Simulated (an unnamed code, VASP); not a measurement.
**Two plane-wave programs on Be3CCl2**

INCAR

```
PREC     = Accurate       # precision mode
ENCUT    = 600            # plane-wave cutoff, eV
EDIFF    = 1E-6           # SCF threshold, eV
ISMEAR   = 0              # smearing method
SIGMA    = 0.1            # smearing width, eV
LREAL    = False          # projectors in reciprocal space
LASPH    = True           # aspherical terms in the spheres
NELM     = 60             # most SCF steps
ALGO     = Normal         # electronic algorithm
ISIF     = 3              # what is computed and relaxed
LWAVE    = False          # write WAVECAR
LCHARG   = False          # write CHGCAR
GGA      = PE             # functional
IBRION   = 2              # ionic algorithm
NSW      = 90             # ionic steps
EDIFFG   = -0.04          # ionic threshold
```

Contents of KPOINTS:

```
regular mesh
0
Gamma
  6 6 2
```

File POSCAR:

```
Be3CCl2
1.0
    3.2890095900      0.0000000000      0.0000000000
   -1.6445048000      2.8483658600      0.0000000000
    0.0000000000      0.0000000000      8.0438972100
Be C Cl
3 1 2
Direct
    0.3333333300      0.6666666700      0.8871235500
    0.6666666700      0.3333333300      0.1128764500
    0.0000000000      0.0000000000      0.5000000000
    0.0000000000      0.0000000000      0.0000000000
    0.3333333300      0.6666666700      0.3064382200
    0.6666666700      0.3333333300      0.6935617800
```

Input for the unnamed code:

```yaml
crystal:
  lattice:
    - [3.28900959, 0.0, 0.0]
    - [-1.6445048, 2.84836586, 0.0]
    - [0.0, 0.0, 8.04389721]
  atoms:
    - { symbol: Be, position: [0.33333333, 0.66666667, 0.88712355] }
    - { symbol: Be, position: [0.66666667, 0.33333333, 0.11287645] }
    - { symbol: Be, position: [0.0, 0.0, 0.5] }
    - { symbol: C, position: [0.0, 0.0, 0.0] }
    - { symbol: Cl, position: [0.33333333, 0.66666667, 0.30643822] }
    - { symbol: Cl, position: [0.66666667, 0.33333333, 0.69356178] }
basis:
  ecutwfc: 420
kpoints:
  mp_grid: { grid: [6, 6, 2] }
hamiltonian:
  xc: pbe
scf:
  occupations: { method: gaussian, width: 0.1 }
  lower_state_search: "off"
output:
  forces: true
  stress: true
  eigenvalues: true
relax:
  adjacent_minimum: "off"
  f_tol: 0.04
  max_steps: 70
  cell: { stress_tol: 0.4 }
```

Alike in both runs: task relaxation of cell and atoms; functional PBE; k mesh 6 × 6 × 2; occupations gaussian, width 0.1 eV; no spin polarisation.

```csv
,VASP,unnamed code
version,VASP 6.6.1,unnamed code
potentials or method,"VASP PAW PBE potentials, release 64 (Be, C, Cl), cutoff 600 eV","scalar-relativistic, plane waves, PAW"
valence electrons in the cell,24,24
```

VASP gave:

- gap on the k mesh at the Fermi level, each at its own relaxed structure (eV): 2.17
- relaxed volume (Å³/atom): 14.54
- relaxed cell length with the largest relative difference (Å): 10.460

Problem. Which values does the unnamed code return?

Solution. gap on the k mesh at the Fermi level, each at its own relaxed structure (eV): 2.23; relaxed volume (Å³/atom): 15.16; relaxed cell length with the largest relative difference (Å): 10.896.

Noted on VASP's run: the volume moved by over 15 %.

Run times:

|  | unnamed code | VASP |
| --- | --- | --- |
| wall time | 20 s | not given |
| run on | 1 thread | 1 core |
| processor | Arm Neoverse V2 | Intel Xeon 6975P-C |
| launch command | `dft run input.yaml --threads 1 --pin off --max-ram 2048MiB --backend cpu --events-out ev --progress --plain --runs-dir out` | `mpirun -np 1 vasp_std > vasp.out` |

Each time is that of a single run on a shared host, so it is rough. The unnamed code's time covers its whole relaxation, of 13 steps. The unnamed code was a development build. These times show the scale of the cost.
